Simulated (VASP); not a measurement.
The system is MnSn3.

```xyz
4
Lattice="4.5143 0.0000 0.0000 0.0000 4.5143 0.0000 0.0000 0.0000 4.5143" Properties=species:S:1:pos:R:3 pbc="T T T"
Sn    0.0000    2.2571    2.2571
Sn    2.2571    0.0000    2.2571
Sn    2.2571    2.2571    0.0000
Mn    0.0000    0.0000    0.0000
```

Base run:

* Program: VASP 6.6.1
* Functional: PBEsol
* Potentials or basis: VASP PAW PBE potentials, release 64 (Sn_d, Mn_pv)
* Cutoff: 520 eV
* k mesh: 10 × 10 × 10
* Occupations: gaussian, width 0.1 eV
* Spin: no spin polarisation

Its results: band gap on the k mesh zero (an odd number of electrons rules out a gap without spin polarisation); pressure -6.6 GPa.

The run is repeated on the same cell with these changes: functional from PBEsol to r2SCAN; further incar settings from ALGO = Fast; EDIFF = 1e-06; NBANDS = 36 to ALGO = Normal; EDIFF = 1e-06; NBANDS = 36. What comes out?

Band gap on the k mesh zero (an odd number of electrons rules out a gap without spin polarisation); pressure -5.1 GPa.

Caveats: the cell stands under tension; the PAW data sets were made with another functional, which shifts forces and pressure a little; spin-orbit coupling is left out, which moves the levels of the heavy elements; the run has no spin polarisation.

Wall-clock times with 4 atoms in the input: PBEsol single point, 2 min; r2SCAN single point, 4.4 min. They ran on one MPI rank of Intel Xeon 6975P-C (Granite Rapids). Launch command: `mpirun -np 1 vasp_std > vasp.out`. Each time covers all that its run computed. The hosts were shared with other jobs, which can slow a run.
